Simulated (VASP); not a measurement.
The system is KAl.

```
K Al
1.0
     3.76938    0.00000    0.00000
     0.00000    3.76938    0.00000
     0.00000    0.00000    3.76938
K Al
1 1
Direct
  0.50000 0.50000 0.50000
  0.00000 0.00000 0.00000
```

The cell was generated, and may not be a known phase.

* Program: VASP 6.6.1
* Task: relaxation of cell and atoms
* Functional: PBE
* Potentials or basis: VASP PAW PBE potentials, release 64 (K_sv, Al)
* Cutoff: 500 eV
* k mesh: 4 × 4 × 4
* Occupations: gaussian, width 0.1 eV
* Spin: no spin polarisation

At the start: pressure 7.0 GPa; volume 26.78 Å³/atom.

Where does the relaxation end?

Over 4 steps the energy falls by 150.6 meV/atom and the volume is 35.50 Å³/atom (+32.6 %); space group Pm-3m (No. 221, to 0.1 Å) before and after.

The path:
```tsv
step	energy change (eV)	largest force (eV/Å)	pressure (GPa)	volume (Å³)
1	0.0000	0.0000	6.96	53.56
2	-0.2521	0.0000	2.12	63.08
3	-0.2975	0.0000	0.50	68.89
4	-0.3012	0.0000	0.07	71.00
```

Final structure:
```xyz
2
Lattice="4.1408 0.0000 0.0000 0.0000 4.1408 0.0000 0.0000 0.0000 4.1408" Properties=species:S:1:pos:R:3 pbc="T T T"
K     2.0704    2.0704    2.0704
Al    0.0000    0.0000    0.0000
```

Caveat: the k points lie up to 0.38 Å⁻¹ apart in the final cell, too coarse for converged energies and pressures of a metal; the volume moved by over 15 % at a fixed basis, so the end points are rough.

The PBE cell relaxation behind this (2 atoms in its input) needed 38 s (wall time) on one MPI rank of Intel Xeon (Emerald Rapids). The command was `mpirun -np 1 vasp_std > vasp.out`. The host was shared with other jobs.
